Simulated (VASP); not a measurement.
Wanted: the native input for a VASP 6.6.1 run.

* Task: relaxation of the atoms
* Functional: PBEsol
* Potentials or basis: VASP PAW PBE potentials, release 64 (Cd, Se)
* Cutoff: 450 eV
* k mesh: 8 × 8 × 8
* Occupations: gaussian, width 0.02 eV
* Spin: no spin polarisation
* Dipole correction: no
* Further INCAR settings: ALGO = Normal; EDIFF = 1e-07; IBRION = 2; EDIFFG = -0.002; NSW = 60

The structure of CdSe lies in POSCAR:

```
CdSe
1.0
    0.0243285853      3.0349910100      3.0106624247
    3.0349910100      0.0243285853      3.0106624247
    3.0593195952      3.0593195952      0.0000000000
Cd Se
1 1
Direct
    0.0000000000      0.0000000000      0.0000000000
    0.2500000000      0.2500000000      0.2500000000
```

This cell differs from its parent crystal: strained cell.

These files were run (other wordings do the same):

INCAR

```
PREC     = Accurate       # precision mode
ENCUT    = 450            # plane-wave cutoff, eV
EDIFF    = 1E-7           # SCF threshold, eV
ISMEAR   = 0              # smearing method
SIGMA    = 0.02           # smearing width, eV
LREAL    = False          # projectors in reciprocal space
LASPH    = True           # aspherical terms in the spheres
NELM     = 120            # most SCF steps
ALGO     = Normal         # electronic algorithm
ISIF     = 2              # what is computed and relaxed
LWAVE    = False          # write WAVECAR
LCHARG   = False          # write CHGCAR
GGA      = PS             # functional
IBRION   = 2              # ionic algorithm
NSW      = 60             # ionic steps
EDIFFG   = -0.002         # ionic threshold
GGA_COMPAT= False        
NELMIN   = 4
```

KPOINTS

```
Automatic mesh
0
Gamma
  8 8 8
```

Potentials or basis: VASP PAW PBE potentials, release 64 (Cd, Se).

The run is started by

```console
$ cat potpaw_PBE.64/Cd/POTCAR potpaw_PBE.64/Se/POTCAR > POTCAR
$ mpirun -np 1 vasp_std > vasp.out
```

It gave:

```
Energy gained by relaxing : 0.6 meV/atom
Ionic steps               : 3
Pressure after relaxing   : 1.0 GPa
Band gap on the k mesh    : 0.48 eV
```

Caveat: the cell differs from its parent crystal (strained cell); semilocal functionals underestimate gaps, and a narrow one can read as zero; the PAW data sets were made with another functional, which shifts forces and pressure a little.

Wall time 2.5 min on 1 thread of Intel Xeon 8259CL, with other jobs on the host, peak memory 0.21 GiB.
